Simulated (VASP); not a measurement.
A run of VASP 6.6.1 is set up as follows.

The input INCAR:

```
SYSTEM = RaSe
PREC = Accurate ; ENCUT = 520
EDIFF = 1E-6 ; ISMEAR = 0
SIGMA = 0.05 ; LREAL = .False.
LASPH = .True. ; NELM = 100
ALGO = Fast ; ISIF = 2
LWAVE = .False. ; LCHARG = .False.
GGA = PS ; NBANDS = 15
```

Contents of KPOINTS:

```
regular mesh
0
Gamma
  6 6 4
  0 0 0
```

File POSCAR:

```
RaSe
1.0
    4.7294123021      0.0000000000      0.0000000000
   -2.3647061511      4.0957911986      0.0000000000
    0.0000000000      0.0000000000      4.2582695540
Ra Se
1 1
Direct
    0.0000000000      0.0000000000      0.0000000000
    0.6666666667      0.3333333333      0.5000000000
```

Potentials or basis: VASP PAW PBE potentials, release 64 (Ra_sv, Se).

Launch:

```bash
$ cat potpaw_PBE.64/Ra_sv/POTCAR potpaw_PBE.64/Se/POTCAR > POTCAR
$ mpirun -np 1 vasp_std > vasp.out
```

(1) Estimate the band gap on the k mesh.

(2) Predict the pressure.

## Answers

(1) 1.50 eV.

(2) -2.4 GPa.

Caveat: the PAW data sets were made with another functional, which shifts forces and pressure a little; spin-orbit coupling is left out, which moves the levels of the heavy elements.

The PBEsol single point behind this (2 atoms in its input) took 13 s (wall time) on one MPI rank of Intel Xeon 6975P-C (Granite Rapids). The host was shared, so the time is rough.
